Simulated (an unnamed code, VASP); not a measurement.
# One calculation of VN, two programs

```xyz
2
Lattice="0.0000 2.0625 2.0625 2.0625 0.0000 2.0625 2.0625 2.0625 0.0000" Properties=species:S:1:pos:R:3 pbc="T T T"
V     0.0000    0.0000    0.0000
N     2.0625    2.0625    2.0625
```

Alike in both runs: task single point; functional PBE; k mesh 6 × 6 × 6; occupations gaussian, width 0.1 eV; collinear spin.

```csv
,VASP,unnamed code
version,VASP 6.6.1,unnamed code
potentials or method,"VASP PAW PBE potentials, release 64 (V_sv, N)","scalar-relativistic, plane waves, PAW"
plane-wave cutoff (eV),600,420
valence electrons in the cell,18,18
```

The unnamed code gave:

| Quantity | Value |
| --- | --- |
| gap on the k mesh at the Fermi level (eV) | none |
| pressure (GPa) | -0.8 |
| net moment per atom (μB) | 0.17 |
| size of the moment on the site where the two differ most (μB) | 0.28 |

What did VASP give for the same quantities?

gap on the k mesh at the Fermi level (eV): none; pressure (GPa): -0.2; net moment per atom (μB): 0.17; size of the moment on the site where the two differ most (μB): 0.33.

Site moments also hang on the region over which each program counts them. A gap of «none» marks a metal or a gap that the smearing closes. With one functional, cell and mesh, what is left measures potentials, basis and numerics. The unnamed code's warnings: no starting moments.

The k mesh is coarse, so the values compare programs but aren't converged.

Time and hardware:

- unnamed code: 3.2 s of wall time on 1 thread (processor not recorded), started by `dft run input.yaml --threads 1 --pin off --max-ram 1331MiB --backend cpu --events-out ev --progress --plain --runs-dir out`.

Each run was timed once on a host shared with other jobs, which can slow it. A run may also have computed things that aren't shown. The unnamed code was a development build.
